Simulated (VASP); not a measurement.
# NbMo7S16 in VASP: single point with PBEsol+U

Aim: the single point of NbMo7S16 with PBEsol+U.

All numbers are computed with VASP 6.6.1; they aren't measurements. Logs are shortened: lines on timing, memory, paths and dates and some standing lists are left out, and cuts for length are marked.

### 1 The cell of the first run

The typed cell holds 24 atoms: a = 6.338 Å, b = 6.338 Å, c = 12.324 Å, α = 90.00°, β = 90.00°, γ = 120.00°.

### 2 Single point, PBEsol+U, collinear spin, zero start

Input file INCAR:

```
SYSTEM = NbMo7S16
PREC = Accurate ; ENCUT = 500
EDIFF = 1E-6 ; ISMEAR = 0
SIGMA = 0.05 ; LREAL = .False.
LASPH = .True. ; NELM = 200
ALGO = Normal ; ISIF = 2
LWAVE = .False. ; LCHARG = .False.
ISPIN = 2 ; MAGMOM = 0 0 0 0 0 0 0 0 0 0 0 0 0 0 0 0 0 0 0 0 0 0 0 0
LORBIT = 11 ; LMAXMIX = 4
LDAU = .True. ; LDAUTYPE = 2
LDAUL = 2 -1 -1 ; LDAUU = 2 0 0
LDAUJ = 0 0 0 ; LDAUPRINT = 1
GGA = PS ; NBANDS = 126
GGA_COMPAT = .False. ; KPAR = 4
```

Input file KPOINTS:

```
regular mesh
0
Gamma
  3 3 2
  0 0 0
```

Input file POSCAR:

```
NbMo7S16
1.0
    6.3379961000      0.0000000000      0.0000000000
   -3.1689980000      5.4888656000      0.0000000000
    0.0000000000      0.0000000000     12.3240000000
Nb Mo S
1 7 16
Direct
    0.1665692723      0.3326280205      0.2500082342
    0.1677609770      0.8332239980      0.2500088981
    0.6659727757      0.3314379391      0.2500099668
    0.6659752849      0.8332218550      0.2500096546
    0.3337309524      0.1661954332      0.7499741514
    0.3337233724      0.6662631319      0.7499739066
    0.8336550192      0.1661919007      0.7499737799
    0.8337061658      0.6662166111      0.7499735556
    0.1670369235      0.3328823373      0.6243816583
    0.1670811624      0.8329077560      0.6243734562
    0.6670209447      0.3328438743      0.6243725799
    0.6670133932      0.8329004746      0.6243738852
    0.3358608340      0.1633359526      0.1226984533
    0.3358614997      0.6712096578      0.1226995398
    0.8279856875      0.1633359105      0.1227001287
    0.8332363532      0.6659635887      0.1250931722
    0.1670368678      0.3328826900      0.8755662150
    0.1670818047      0.8329081002      0.8755748519
    0.6670212672      0.3328440864      0.8755752199
    0.6670134326      0.8329007965      0.8755730117
    0.3358589637      0.1633356313      0.3773193466
    0.3358598840      0.6712077552      0.3773180970
    0.8279869414      0.1633363611      0.3773186186
    0.8332360175      0.6659631383      0.3749249967
```

Potentials or basis: VASP PAW PBE potentials, release 64 (Nb_sv, Mo_sv, S).

The run is started by

```bash
$ cat potpaw_PBE.64/Nb_sv/POTCAR potpaw_PBE.64/Mo_sv/POTCAR potpaw_PBE.64/S/POTCAR > POTCAR
$ mpirun -np 4 vasp_std > vasp.out
```

OUTCAR:

```text
SYSTEM = NbMo7S16
   PREC = Accurate
   ENCUT = 500
   EDIFF = 1E-6
   ISMEAR = 0
   LREAL = .False.
   LASPH = .True.
   NELM = 200
   ISIF = 2
   ISPIN = 2
   LORBIT = 11
   GGA = PS

 ion  position               nearest neighbor table
   1  0.167  0.333  0.250-  14 2.43  22 2.43  15 2.43  23 2.43  13 2.43  21 2.43   3 3.17   2 3.17
                             4 3.17   4 3.17   2 3.17   3 3.17
   2  0.168  0.833  0.250-  16 2.40  24 2.40  21 2.40  13 2.40  22 2.40  14 2.40   3 3.16   4 3.16
                             1 3.17   1 3.17   4 3.18   3 3.18
   3  0.666  0.331  0.250-  24 2.40  16 2.40  21 2.40  23 2.40  15 2.40  13 2.40   2 3.16   4 3.16
                             1 3.17   1 3.17   4 3.18   2 3.18
   4  0.666  0.833  0.250-  24 2.40  16 2.40  22 2.40  23 2.40  15 2.40  14 2.40   2 3.16   3 3.16
                             1 3.17   1 3.17   3 3.18   2 3.18
   5  0.334  0.166  0.750-  18 2.40  10 2.40  19 2.40  11 2.40  17 2.40   9 2.40   7 3.17   6 3.17
                             8 3.17   8 3.17   6 3.17   7 3.17
   6  0.334  0.666  0.750-  10 2.40  18 2.40  20 2.40  12 2.40  17 2.40   9 2.40   5 3.17   7 3.17
                             8 3.17   8 3.17   7 3.17   5 3.17
   7  0.834  0.166  0.750-  11 2.40  19 2.40  20 2.40  12 2.40   9 2.40  17 2.40   5 3.17   6 3.17
                             8 3.17   8 3.17   6 3.17   5 3.17
   8  0.834  0.666  0.750-  11 2.40  10 2.40  19 2.40  20 2.40  12 2.40  18 2.40   6 3.17   5 3.17
                             7 3.17   7 3.17   5 3.17   6 3.17
   9  0.167  0.333  0.624-   6 2.40   5 2.40   7 2.40
  10  0.167  0.833  0.624-   6 2.40   5 2.40   8 2.40
  11  0.667  0.333  0.624-   7 2.40   5 2.40   8 2.40
  12  0.667  0.833  0.624-   6 2.40   7 2.40   8 2.40
  13  0.336  0.163  0.123-   2 2.40   3 2.40   1 2.43
  14  0.336  0.671  0.123-   2 2.40   4 2.40   1 2.43
[... 8 lines left out ...]
  23  0.828  0.163  0.377-   4 2.40   3 2.40   1 2.43
  24  0.833  0.666  0.375-   4 2.40   3 2.40   2 2.40

  LATTYP: Found a hexagonal cell.
 ALAT       =     6.3379961000
 C/A-ratio  =     1.9444631719

  Lattice vectors:

 A1 = (   6.3379961000,   0.0000000000,   0.0000000000)
 A2 = (  -3.1689980000,   5.4888656000,   0.0000000000)
 A3 = (   0.0000000000,   0.0000000000,  12.3240000000)

Analysis of symmetry for initial positions (statically):
=====================================================================
 Subroutine PRICEL returns:
 Original cell was already a primitive cell.

 Routine SETGRP: Setting up the symmetry group for a
 hexagonal supercell.

 Subroutine GETGRP returns: Found  1 space group operations
 (whereof  1 operations were pure point group operations)
 out of a pool of 24 trial point group operations.

The static configuration has the point symmetry C_1 .

Analysis of symmetry for dynamics (positions and initial velocities):
=====================================================================
 Subroutine PRICEL returns:
 Original cell was already a primitive cell.

 Routine SETGRP: Setting up the symmetry group for a
 hexagonal supercell.

 Subroutine GETGRP returns: Found  1 space group operations
 (whereof  1 operations were pure point group operations)
 out of a pool of 24 trial point group operations.

The dynamic configuration has the point symmetry C_1 .

Analysis of structural, dynamic, and magnetic symmetry:
=====================================================================
 Subroutine PRICEL returns:
 Original cell was already a primitive cell.

 Routine SETGRP: Setting up the symmetry group for a
 hexagonal supercell.

 Subroutine GETGRP returns: Found  1 space group operations
 (whereof  1 operations were pure point group operations)
 out of a pool of 24 trial point group operations.

The overall configuration has the point symmetry C_1 .

 Subroutine INISYM returns: Found  1 space group operations
 (whereof  1 operations are pure point group operations),
 and found     1 'primitive' translations

----------------------------------------------------------------------------------------

                                     Primitive cell

  volume of cell :     428.7323

[... 157 lines left out ...]
 NGX is ok and might be reduce to    48

 number of electron     206.9999981 magnetization      -0.0000197

atom =   1  type =  1  l = 2

 onsite density matrix

spin component  1

  0.2257 -0.0000  0.0000  0.0000 -0.0000
 -0.0000  0.2476 -0.0000  0.0000  0.0000
  0.0000 -0.0000  0.2173  0.0000  0.0000
  0.0000  0.0000  0.0000  0.2476  0.0000
 -0.0000  0.0000  0.0000  0.0000  0.2257

spin component  2

  0.2257 -0.0000 -0.0000  0.0000 -0.0000
 -0.0000  0.2476  0.0000  0.0000  0.0000
 -0.0000  0.0000  0.2171  0.0000  0.0000
  0.0000  0.0000  0.0000  0.2476  0.0000
 -0.0000  0.0000  0.0000  0.0000  0.2257

 occupancies and eigenvectors

  o =  0.2171  v =  0.0000  0.0000  0.0000  0.0000  0.0000 -0.0000  0.0000 -1.0000  0.0000  0.0009      0.0000  0.0000  0.0000  0.0000  0.0000  0.0000  0.0000  0.0000  0.0000  0.0000
  o =  0.2173  v = -0.0003  0.0000  1.0000 -0.0001 -0.0004  0.0000  0.0000  0.0000  0.0000  0.0000      0.0000  0.0000  0.0000  0.0000  0.0000  0.0000  0.0000  0.0000  0.0000  0.0000
  o =  0.2257  v =  0.0000  0.0000  0.0000  0.0000  0.0000  0.3899 -0.0001  0.0008 -0.0002  0.9209      0.0000  0.0000  0.0000  0.0000  0.0000  0.0000  0.0000  0.0000  0.0000  0.0000
  o =  0.2257  v =  0.0000  0.0000  0.0000  0.0000  0.0000  0.9209  0.0001 -0.0004 -0.0001 -0.3899      0.0000  0.0000  0.0000  0.0000  0.0000  0.0000  0.0000  0.0000  0.0000  0.0000
  o =  0.2257  v = -0.3905  0.0000 -0.0005  0.0001 -0.9206  0.0000  0.0000  0.0000  0.0000  0.0000      0.0000  0.0000  0.0000  0.0000  0.0000  0.0000  0.0000  0.0000  0.0000  0.0000
  o =  0.2257  v =  0.9206  0.0001  0.0001 -0.0001 -0.3905  0.0000  0.0000  0.0000  0.0000  0.0000      0.0000  0.0000  0.0000  0.0000  0.0000  0.0000  0.0000  0.0000  0.0000  0.0000
  o =  0.2476  v =  0.0000  0.0000  0.0000  0.0000  0.0000  0.0002 -0.6298  0.0000  0.7768  0.0000      0.0000  0.0000  0.0000  0.0000  0.0000  0.0000  0.0000  0.0000  0.0000  0.0000
  o =  0.2476  v =  0.0000  0.0000  0.0000  0.0000  0.0000 -0.0001 -0.7768 -0.0001 -0.6298 -0.0002      0.0000  0.0000  0.0000  0.0000  0.0000  0.0000  0.0000  0.0000  0.0000  0.0000
  o =  0.2476  v = -0.0001  0.1454 -0.0001 -0.9894 -0.0001  0.0000  0.0000  0.0000  0.0000  0.0000      0.0000  0.0000  0.0000  0.0000  0.0000  0.0000  0.0000  0.0000  0.0000  0.0000
  o =  0.2476  v =  0.0001 -0.9894  0.0000 -0.1454 -0.0001  0.0000  0.0000  0.0000  0.0000  0.0000      0.0000  0.0000  0.0000  0.0000  0.0000  0.0000  0.0000  0.0000  0.0000  0.0000

 number of electron     206.9999978 magnetization       0.0031591

 Free energy of the ion-electron system (eV)
  ---------------------------------------------------
  ext. energy  EPLUGINS =         0.00000000
  ---------------------------------------------------
  free energy    TOTEN  =      -185.32238118 eV

  energy without entropy =     -185.31228993  energy(sigma->0) =     -185.31733556

 E-fermi :   6.9611     XC(G=0): -10.9788

 val. band max:        6.9433458893   @ k =   0.3333   0.0000   0.5000
 cond. band min:       7.0472687757   @ k =   0.3333   0.3333   0.5000
 fundamental gap:      0.1039228864
 Fermi energy:         6.9611159810

 spin component 1

 k-point     1 :       0.0000    0.0000    0.0000
  band No.  band energies     occupation
      1     -54.1202      1.00000
      2     -54.0798      1.00000
      3     -54.0797      1.00000
      4     -54.0795      1.00000
      5     -53.8089      1.00000
      6     -53.7784      1.00000
[... 1169 lines left out ...]
    114       9.1701      0.00000
    115       9.2089      0.00000
 Fermi energy:         6.9611159810

 spin component 2

 k-point     1 :       0.0000    0.0000    0.0000
  band No.  band energies     occupation
      1     -54.1202      1.00000
      2     -54.0798      1.00000
      3     -54.0797      1.00000
      4     -54.0795      1.00000
      5     -53.8087      1.00000
      6     -53.7782      1.00000
[... 1169 lines left out ...]
    114       9.1701      0.00000
    115       9.2089      0.00000
 [bands above 115 left out]

------------------------ aborting loop because EDIFF is reached ----------------------------------------

  FORCE on cell =-STRESS in cart. coord.  units (eV):
  Direction    XX          YY          ZZ          XY          YZ          ZX
  --------------------------------------------------------------------------------------
  -------------------------------------------------------------------------------------
  Total       -0.4608511     -0.4595650      0.0447213     -0.0011196      0.0000327      0.0001457
  in kB       -1.7222053     -1.7173992      0.1671241     -0.0041840      0.0001221      0.0005445
  external PRESSURE =      -1.0908268 kB  Pullay stress =       0.0000000 kB

 VOLUME and BASIS-vectors are now :
 -----------------------------------------------------------------------------
  energy-cutoff  :      500.00
  volume of cell :      428.73
      direct lattice vectors                 reciprocal lattice vectors
     6.337996100  0.000000000  0.000000000     0.157778576  0.091093502  0.000000000
    -3.168998000  5.488865600  0.000000000     0.000000000  0.182187008  0.000000000
     0.000000000  0.000000000 12.324000000     0.000000000  0.000000000  0.081142486

 POSITION                                       TOTAL-FORCE (eV/Angst)
 -----------------------------------------------------------------------------------
      0.00162      1.82575      3.08110         0.000199     -0.000079      0.000081
     -1.57722      4.57345      3.08111        -0.017786     -0.010424      0.000065
      3.17061      1.81922      3.08112         0.000455      0.020953     -0.000156
      1.58047      4.57344      3.08112         0.018082     -0.010148     -0.000072
      1.58851      0.91222      9.24268        -0.000427     -0.000040      0.000002
      0.00375      3.65703      9.24268         0.000160     -0.000455      0.000005
[... 16 lines left out ...]
      4.73017      0.89653      4.65007        -0.042211     -0.024181      0.050790
      3.17061      3.65538      4.62058         0.000331     -0.000072      0.005621
 -----------------------------------------------------------------------------------
    total drift:                                0.000342     -0.000383      0.000041

  FREE ENERGIE OF THE ION-ELECTRON SYSTEM (eV)
  ---------------------------------------------------
  free  energy   TOTEN  =      -185.3223811824 eV

  energy  without entropy=     -185.3122899327  energy(sigma->0) =     -185.31733556

 total charge

# of ion       s       p       d       tot
------------------------------------------
    1        2.177   6.067   2.294  10.538
    2        2.298   6.229   3.973  12.500
    3        2.298   6.229   3.973  12.500
    4        2.298   6.229   3.972  12.500
    5        2.297   6.225   3.975  12.497
    6        2.297   6.225   3.975  12.497
[... 16 lines left out ...]
   23        1.355   2.343   0.000   3.697
   24        1.356   2.323   0.000   3.679
--------------------------------------------------
tot         39.971  86.906  30.112 156.989

 magnetization (x)

# of ion       s       p       d       tot
------------------------------------------
    1        0.000   0.000   0.000   0.000
    2        0.000   0.000   0.000   0.000
    3        0.000   0.000   0.000   0.000
    4        0.000   0.000   0.000   0.000
    5       -0.000   0.000  -0.000  -0.000
    6       -0.000  -0.000  -0.000  -0.000
[... 16 lines left out ...]
   23        0.000   0.000   0.000   0.000
   24        0.000   0.000   0.000   0.000
--------------------------------------------------
tot          0.000   0.000   0.001   0.001
```

It took 11 min on 4 MPI ranks of Intel Xeon Platinum 8488C (Sapphire Rapids), shared host; peak memory 1.1 GiB.

Results:

```
Free energy                                           : -185.3224 eV
Pressure                                              : -0.1 GPa
Largest force                                         : 0.071 eV/Å
Net moment                                            : 0.00 μB per cell
Valence electrons inside the program's atomic spheres : Nb 10.54; Mo 12.50; S 3.68, 3.70 (each value once)
```

Forces on the atoms (eV/Å):
```
Nb   0.000  0.000  0.000
Mo  -0.018 -0.010  0.000
Mo   0.000  0.021  0.000
Mo   0.018 -0.010  0.000
Mo   0.000  0.000  0.000
Mo   0.000  0.000  0.000
Mo   0.000  0.000  0.000
Mo   0.000  0.000  0.000
S    0.000  0.000  0.001
S    0.000  0.000  0.000
S    0.000  0.000  0.000
S    0.000  0.000  0.000
S    0.042 -0.024 -0.051
S    0.000  0.049 -0.051
S   -0.042 -0.024 -0.051
S    0.000  0.000 -0.006
S    0.000  0.000  0.000
S    0.000  0.000  0.000
S    0.000  0.000  0.000
S    0.000  0.000  0.000
S    0.042 -0.024  0.051
S    0.000  0.049  0.051
S   -0.042 -0.024  0.051
S    0.000  0.000  0.006
```

Stress tensor (GPa, compression positive):
```
-0.17  0.00  0.00
 0.00 -0.17  0.00
 0.00  0.00  0.02
```

Eigenvalues of the final occupation matrices:
```tsv
site	spin	trace	eigenvalues
site 1 d	1	1.16	0.22 0.23 0.23 0.25 0.25
site 1 d	2	1.16	0.22 0.23 0.23 0.25 0.25
```

Caveat: the k points lie up to 0.38 Å⁻¹ apart; no moment was typed at the start, so none could form; the PAW data sets were made with another functional, which shifts forces and pressure a little.
